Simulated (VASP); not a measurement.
# Ga2Te2O (P4/mmm) in VASP: notebook

Ga2Te2O is run at these levels: PBE; tasks: single point.

Program: VASP 6.6.1. These are calculated values, not measurements. Logs are shortened: lines on timing, memory, paths and dates and some standing lists are left out, and cuts for length are marked.

### 1 The cell of the first run

It takes space group P4/mmm (No. 123, tetragonal). The conventional cell has a = 4.158 Å, b = 4.158 Å, c = 7.419 Å, α = 90.00°, β = 90.00°, γ = 90.00°. Ga (site symmetry 4mm) has 1 O at 1.82 Å within 2.4 Å. Te (site symmetry 4mm) has 1 Te at 2.82 Å and 4 Ga at 2.98 Å and 4 O at 3.73 Å within 3.8 Å. Within 2.4 Å of O (site symmetry 4/mmm) lie 2 Ga at 1.82 Å.

The cell was generated, and may not be a known phase.

### 2 Single point, PBE

INCAR

```
ALGO     = Normal         # electronic algorithm
EDIFF    = 1E-6           # SCF threshold, eV
ENCUT    = 600            # plane-wave cutoff, eV
GGA      = PE             # functional
GGA_COMPAT= F            
ISIF     = 2              # what is computed and relaxed
ISMEAR   = 0              # smearing method
LASPH    = T              # aspherical terms in the spheres
LCHARG   = F              # write CHGCAR
LREAL    = F              # projectors in reciprocal space
LWAVE    = F              # write WAVECAR
NBANDS   = 30             # bands
NELM     = 120            # most SCF steps
PREC     = Accurate       # precision mode
SIGMA    = 0.15           # smearing width, eV
```

KPOINTS

```
k-points
0
Gamma
  3 3 2
```

POSCAR

```
Ga2Te2O
1.0
    4.1576060963      0.0000000000      0.0000000000
    0.0000000000      4.1576060963      0.0000000000
    0.0000000000      0.0000000000      7.4190431059
Ga Te O
2 2 1
Direct
    0.5000000000      0.5000000000      0.7452939652
    0.5000000000      0.5000000000      0.2547060348
    0.0000000000      0.0000000000      0.8097943527
    0.0000000000      0.0000000000      0.1902056473
    0.5000000000      0.5000000000      0.5000000000
```

Potentials or basis: VASP PAW PBE potentials, release 64 (Ga_d, Te, O).

The run is started by

```sh
$ cat potpaw_PBE.64/Ga_d/POTCAR potpaw_PBE.64/Te/POTCAR potpaw_PBE.64/O/POTCAR > POTCAR
$ mpirun -np 1 vasp_std > vasp.out
```

OUTCAR:

```text
EDIFF = 1E-6
   ENCUT = 600
   GGA = PE
   ISIF = 2
   ISMEAR = 0
   LASPH = T
   LREAL = F
   NELM = 120
   PREC = Accurate

 ion  position               nearest neighbor table
   1  0.500  0.500  0.745-   5 1.82   3 2.98   3 2.98   3 2.98   3 2.98
   2  0.500  0.500  0.255-   5 1.82   4 2.98   4 2.98   4 2.98   4 2.98
   3  0.000  0.000  0.810-   4 2.82   1 2.98   1 2.98   1 2.98   1 2.98
   4  0.000  0.000  0.190-   3 2.82   2 2.98   2 2.98   2 2.98   2 2.98
   5  0.500  0.500  0.500-   1 1.82   2 1.82

  LATTYP: Found a simple tetragonal cell.
 ALAT       =     4.1576060963
 C/A-ratio  =     1.7844506993

  Lattice vectors:

 A1 = (   4.1576060963,   0.0000000000,   0.0000000000)
 A2 = (   0.0000000000,   4.1576060963,   0.0000000000)
 A3 = (   0.0000000000,   0.0000000000,   7.4190431059)

Analysis of symmetry for initial positions (statically):
=====================================================================
 Subroutine PRICEL returns:
 Original cell was already a primitive cell.

 Routine SETGRP: Setting up the symmetry group for a
 simple tetragonal supercell.

 Subroutine GETGRP returns: Found 16 space group operations
 (whereof 16 operations were pure point group operations)
 out of a pool of 16 trial point group operations.

The static configuration has the point symmetry D_4h.

Analysis of symmetry for dynamics (positions and initial velocities):
=====================================================================
 Subroutine PRICEL returns:
 Original cell was already a primitive cell.

 Routine SETGRP: Setting up the symmetry group for a
 simple tetragonal supercell.

 Subroutine GETGRP returns: Found 16 space group operations
 (whereof 16 operations were pure point group operations)
 out of a pool of 16 trial point group operations.

The dynamic configuration has the point symmetry D_4h.

 Subroutine INISYM returns: Found 16 space group operations
 (whereof 16 operations are pure point group operations),
 and found     1 'primitive' translations

----------------------------------------------------------------------------------------

                                     Primitive cell

  volume of cell :     128.2433

  direct lattice vectors                    reciprocal lattice vectors
     4.157606096  0.000000000  0.000000000     0.240523026  0.000000000  0.000000000
     0.000000000  4.157606096  0.000000000     0.000000000  0.240523026  0.000000000
     0.000000000  0.000000000  7.419043106     0.000000000  0.000000000  0.134788272

  length of vectors
     4.157606096  4.157606096  7.419043106     0.240523026  0.240523026  0.134788272

  position of ions in fractional coordinates (direct lattice)
     0.500000000  0.500000000  0.745293965
     0.500000000  0.500000000  0.254706035
     0.000000000  0.000000000  0.809794353
     0.000000000  0.000000000  0.190205647
     0.500000000  0.500000000  0.500000000

  ion indices of the primitive-cell ions
   primitive index   ion index
                 1           1
                 2           2
                 3           3
                 4           4
                 5           5

----------------------------------------------------------------------------------------

 KPOINTS: k-points

Automatic generation of k-mesh.
 Grid dimensions read from file:
 generate k-points for:    3    3    2

 Generating k-lattice:

  Cartesian coordinates                     Fractional coordinates (reciprocal lattice)
     0.080174342  0.000000000  0.000000000     0.333333333  0.000000000  0.000000000
     0.000000000  0.080174342  0.000000000     0.000000000  0.333333333  0.000000000
     0.000000000  0.000000000  0.067394136     0.000000000  0.000000000  0.500000000

  Length of vectors
     0.080174342  0.080174342  0.067394136

  Shift w.r.t. Gamma in fractional coordinates (k-lattice)
     0.000000000  0.000000000  0.000000000

 Subroutine IBZKPT returns following result:
 ===========================================

 Found      6 irreducible k-points:

 Following reciprocal coordinates:
            Coordinates               Weight
  0.000000  0.000000  0.000000      1.000000
  0.333333  0.000000  0.000000      4.000000
  0.333333  0.333333  0.000000      4.000000
  0.000000  0.000000  0.500000      1.000000
  0.333333  0.000000  0.500000      4.000000
  0.333333  0.333333  0.500000      4.000000
   k-points           NKPTS =      6   k-points in BZ     NKDIM =      6   number of bands    NBANDS=     30
   number of dos      NEDOS =    301   number of ions     NIONS =      5
   total plane-waves  NPLWV =  77760
   dimension x,y,z NGX =    36 NGY =   36 NGZ =   60
   dimension x,y,z NGXF=    72 NGYF=   72 NGZF=  120
   ions per type =               2   2   1
   NGX,Y,Z   is equivalent  to a cutoff of  14.39, 14.39, 13.44 a.u.
   NGXF,Y,Z  is equivalent  to a cutoff of  28.79, 28.79, 26.89 a.u.
 SYSTEM =  unknown system
   PREC   = accura    normal or accurate (medium, high low for compatibility)
   ISTART =      0    job   : 0-new  1-cont  2-samecut
   ICHARG =      2    charge: 1-file 2-atom 10-const
   ISPIN  =      1    spin polarized calculation?
   LNONCOLLINEAR =      F non collinear calculations
   LSORBIT =      F    spin-orbit coupling
   LASPH  =      T    aspherical Exc in radial PAW
   ENCUT  =  600.0 eV  44.10 Ry    6.64 a.u.   8.30  8.30 14.82*2*pi/ulx,y,z
   NELM   =    120;   NELMIN=  2; NELMDL= -5     # of ELM steps
   EDIFF  = 0.1E-05   stopping-criterion for ELM
   LREAL  =      F    real-space projection
   EDIFFG = 0.1E-04   stopping-criterion for IOM
   NSW    =      0    number of steps for IOM
   IBRION =     -1    ionic relax: 0-MD 1-quasi-New 2-CG
   NFREE  =      0    steps in history (QN), initial steepest desc. (CG)
   ISIF   =      2    stress and relaxation
   ISYM   =      2    0-nonsym 1-usesym 2-fastsym
   POTIM  = 0.5000    time-step for ionic-motion
   TEBEG  =    0.0;   TEEND  =   0.0 temperature during run
   PSTRESS=    0.0 pullay stress
   NELECT =      44.0000    total number of electrons
   NUPDOWN=      -1.0000    fix difference up-down
   EMIN   =  10.00;   EMAX   =-10.00  energy-range for DOS
   EFERMI =   0.00;   METHOD = LEGACY
   ISMEAR =     0;   SIGMA  =   0.15  broadening in eV -4-tet -1-fermi 0-gaus
   EFERMI_NEDOS =   21; number of points for ismear=-14 and -15
   IALGO  =     38    algorithm
   IMIX   =      4    mixing-type and parameters
     AMIX     =   0.40;   BMIX     =  1.00
     AMIX_MAG =   1.60;   BMIX_MAG =  1.00
  volume/ion in A,a.u.               =      25.65       173.09
  Fermi-wavevector in a.u.,A,eV,Ry     =   1.146078  2.165773 17.871183  1.313495
  Thomas-Fermi vector in A             =   2.282764
   LORBIT       =      0    0 simple, 1 ext, 2 COOP (PROOUT), +10 PAW based schemes
   GGA     = PE    functional components
   LHFCALC =     F    Hartree Fock is set to
   AEXX    =    0.0000 exact exchange contribution
   IVDW    =     0    specifies the selected vdW correction
   LEPSILON=     F    determine dielectric tensor
   LRPA    =     F    only Hartree local field effects (RPA)
 non-spin polarized calculation
 Gauss-broadening in eV      SIGMA  =   0.15
  energy-cutoff  :      600.00
  volume of cell :      128.24
 maximum number of plane-waves:      4326
 NGX is ok and might be reduce to    36

 number of electron      43.9999994 magnetization

 Free energy of the ion-electron system (eV)
  ---------------------------------------------------
  ext. energy  EPLUGINS =         0.00000000
  ---------------------------------------------------
  free energy    TOTEN  =       -19.07416773 eV

  energy without entropy =      -19.05670043  energy(sigma->0) =      -19.06543408

 E-fermi :   4.2787     XC(G=0):  -9.1020

 val. band max:        4.0589826340   @ k =   0.0000   0.0000   0.5000
 cond. band min:       4.3450316391   @ k =   0.3333   0.3333   0.0000
 fundamental gap:      0.2860490050
 Fermi energy:         4.2787095691

 k-point     1 :       0.0000    0.0000    0.0000
  band No.  band energies     occupation
      1     -14.0553      2.00000
      2     -10.4288      2.00000
      3     -10.2942      2.00000
      4     -10.2927      2.00000
      5     -10.2919      2.00000
      6     -10.2899      2.00000
[... 22 lines left out ...]
     29      10.5829      0.00000
     30      10.5829      0.00000

 k-point     2 :       0.3333    0.0000    0.0000
  band No.  band energies     occupation
      1     -14.0402      2.00000
      2     -10.4178      2.00000
      3     -10.3059      2.00000
      4     -10.3037      2.00000
      5     -10.2843      2.00000
      6     -10.2820      2.00000
[... 22 lines left out ...]
     29       8.7215      0.00000
     30      10.7536      0.00000

 k-point     3 :       0.3333    0.3333    0.0000
  band No.  band energies     occupation
      1     -14.0275      2.00000
      2     -10.4120      2.00000
      3     -10.3504      2.00000
      4     -10.3320      2.00000
      5     -10.2743      2.00000
      6     -10.2729      2.00000
[... 22 lines left out ...]
     29      11.1394      0.00000
     30      11.5321      0.00000

 k-point     4 :       0.0000    0.0000    0.5000
  band No.  band energies     occupation
      1     -14.0529      2.00000
      2     -10.4453      2.00000
      3     -10.2936      2.00000
      4     -10.2933      2.00000
      5     -10.2910      2.00000
      6     -10.2908      2.00000
[... 22 lines left out ...]
     29      10.8148      0.00000
     30      11.7204      0.00000

 k-point     5 :       0.3333    0.0000    0.5000
  band No.  band energies     occupation
      1     -14.0382      2.00000
      2     -10.4322      2.00000
      3     -10.3049      2.00000
      4     -10.3046      2.00000
      5     -10.2834      2.00000
      6     -10.2829      2.00000
[... 22 lines left out ...]
     29       8.8920      0.00000
     30       9.8673      0.00000

 k-point     6 :       0.3333    0.3333    0.5000
  band No.  band energies     occupation
      1     -14.0258      2.00000
      2     -10.4265      2.00000
      3     -10.3479      2.00000
      4     -10.3339      2.00000
      5     -10.2737      2.00000
      6     -10.2735      2.00000
[... 22 lines left out ...]
     29      10.7605      0.00000
     30      11.5832      0.00000

------------------------ aborting loop because EDIFF is reached ----------------------------------------

  FORCE on cell =-STRESS in cart. coord.  units (eV):
  Direction    XX          YY          ZZ          XY          YZ          ZX
  --------------------------------------------------------------------------------------
  -------------------------------------------------------------------------------------
  Total        0.2435852      0.2435852     -0.1845262      0.0000000      0.0000000     -0.0000000
  in kB        3.0431743      3.0431743     -2.3053344      0.0000000      0.0000000     -0.0000000
  external PRESSURE =       1.2603381 kB  Pullay stress =       0.0000000 kB

 VOLUME and BASIS-vectors are now :
 -----------------------------------------------------------------------------
  energy-cutoff  :      600.00
  volume of cell :      128.24
      direct lattice vectors                 reciprocal lattice vectors
     4.157606096  0.000000000  0.000000000     0.240523026  0.000000000  0.000000000
     0.000000000  4.157606096  0.000000000     0.000000000  0.240523026  0.000000000
     0.000000000  0.000000000  7.419043106     0.000000000  0.000000000  0.134788272

 POSITION                                       TOTAL-FORCE (eV/Angst)
 -----------------------------------------------------------------------------------
      2.07880      2.07880      5.52937        -0.000000      0.000000     -0.047288
      2.07880      2.07880      1.88968        -0.000000      0.000000      0.047288
      0.00000      0.00000      6.00790        -0.000000     -0.000000     -0.035825
      0.00000      0.00000      1.41114         0.000000     -0.000000      0.035825
      2.07880      2.07880      3.70952        -0.000000     -0.000000      0.000000
 -----------------------------------------------------------------------------------
    total drift:                                0.000000      0.000000     -0.000000

  FREE ENERGIE OF THE ION-ELECTRON SYSTEM (eV)
  ---------------------------------------------------
  free  energy   TOTEN  =       -19.0741677304 eV

  energy  without entropy=      -19.0567004326  energy(sigma->0) =      -19.06543408
```

Wall time 35 s (1 thread of Intel Xeon 8481C, shared host); peak memory 0.27 GiB.

What came out:

| Quantity | Value |
| --- | --- |
| Free energy | -19.0742 eV |
| Pressure | 0.1 GPa |
| Largest force | 0.047 eV/Å |
| Band gap on the k mesh | zero (bands 22 and 23 overlap by 1.35 eV) |

Forces on the atoms (eV/Å):
```
Ga   0.000  0.000 -0.047
Ga   0.000  0.000  0.047
Te   0.000  0.000 -0.036
Te   0.000  0.000  0.036
O    0.000  0.000  0.000
```

Stress tensor (GPa, compression positive):
```
 0.30  0.00  0.00
 0.00  0.30  0.00
 0.00  0.00 -0.23
```

Caveat: the k points lie up to 0.50 Å⁻¹ apart, too coarse for converged energies and pressures of a metal; spin-orbit coupling is left out, which moves the levels of the heavy elements.

### 3 Single point, PBE

This run uses another cell than the first one, of 29.14 Å³/atom.

INCAR

```
ALGO = Normal ; EDIFF = 1E-6
ENCUT = 600 ; GGA = PE
GGA_COMPAT = F ; ISIF = 2
ISMEAR = 0 ; LASPH = T
LCHARG = F ; LREAL = F
LWAVE = F ; NBANDS = 30
NELM = 120 ; PREC = Accurate
SIGMA = 0.15
```

KPOINTS is that of step 2.

POSCAR

```
Ga2Te2O
1.0
    5.3303407140      0.0000000000      0.0000000000
    0.0000000000      5.3303407140      0.0000000000
    0.0000000000      0.0000000000      5.1274880076
Ga Te O
2 2 1
Direct
    0.5000000000      0.5000000000      0.0000000000
    0.0000000000      0.0000000000      0.5000000000
    0.0000000000      0.5000000000      0.5000000000
    0.5000000000      0.0000000000      0.5000000000
    0.5000000000      0.5000000000      0.5000000000
```

Potentials or basis: VASP PAW PBE potentials, release 64 (Ga_d, Te, O).

The run is started by

```sh
$ cat potpaw_PBE.64/Ga_d/POTCAR potpaw_PBE.64/Te/POTCAR potpaw_PBE.64/O/POTCAR > POTCAR
$ mpirun -np 1 vasp_std > vasp.out
```

Run time: 45 s. Hardware: 1 thread of Intel Xeon 8481C, shared host; peak memory 0.31 GiB.

It converged, with:

* Free energy: -16.1253 eV
* Pressure: 0.0 GPa
* Band gap on the k mesh: 0.55 eV (least direct gap 0.57 eV)

Stress tensor (GPa, compression positive):
```
 0.11  0.00  0.00
 0.00  0.11  0.00
 0.00  0.00 -0.16
```

Levels at points of the mesh, in eV from the valence-band top:
```tsv
k point	band 18	band 19	band 20	band 21	band 22	band 23	band 24	band 25	band 26	band 27
(0.00, 0.00, 0.00)	-3.45	-2.96	-2.96	-1.40	-0.81	1.80	1.80	3.44	3.44	3.67
(0.00, 0.00, 0.50)	-2.91	-2.91	-2.05	-1.41	-0.36	1.49	1.49	2.30	2.30	3.04
```

Caveat: the k points lie up to 0.61 Å⁻¹ apart; semilocal functionals underestimate gaps, and a narrow one can read as zero; spin-orbit coupling is left out, which moves the levels of the heavy elements.

The gap in the log of VASP goes by the Fermi energy; the results here count the filled bands.